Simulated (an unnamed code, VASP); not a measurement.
# One calculation of Cu, two programs

```
Cu
1.0
     0.00000    1.75327    1.78039
     1.75327    0.00000    1.78039
     1.75327    1.75327    0.00000
Cu
1
Cartesian
  0.0000 0.0000 0.0000
```

Change from the starting cell: strain -0.030 along x and y, -0.015 along z, atoms carried along.

Alike in both runs: task single point; functional r2SCAN; k mesh 22 × 22 × 22; occupations gaussian, width 0.15 eV; no spin polarisation.

```csv
,VASP,unnamed code
version,VASP 6.6.1,unnamed code
potentials or method,"VASP PAW PBE potentials, release 64 (Cu)","scalar-relativistic, plane waves, PAW"
plane-wave cutoff (eV),520,500
valence electrons in the cell,11,19
```

VASP gave:

```
gap on the k mesh at the Fermi level (eV)                     : none
pressure (GPa)                                                : 8.8
traceless stress, the component that is largest in VASP (GPa) : -0.72
```

Task: What did the unnamed code give for the same quantities?

Result: gap on the k mesh at the Fermi level (eV): none; pressure (GPa): 8.1; traceless stress, the component that is largest in VASP (GPa): -0.75.

VASP's potentials were made for PBE, not for r2SCAN. A gap of «none» marks a metal or a gap that the smearing closes. With one functional, cell and mesh, what is left measures potentials, basis and numerics. VASP's potentials hold 11 valence electrons a cell and the unnamed code's 19, so a difference there can come from the potentials and not from the codes.

Cost of the runs:

|  | VASP | unnamed code |
| --- | --- | --- |
| wall time | not given | 30 s |
| run on | 1 core | 1 thread |
| processor | Intel Xeon 8259CL | Intel Xeon at 2.5 GHz (Skylake/Cascade Lake) |
| launch command | `mpirun -np 1 vasp_std > vasp.out` | `dft run input.yaml --threads 1 --pin off --max-ram 2560MiB --backend cpu --events-out ev --progress --plain --runs-dir out` |

Each run was timed once on a host shared with other jobs, which can slow it. A run may also have computed things that aren't shown. The unnamed code was a development build. These times show the scale of the cost.
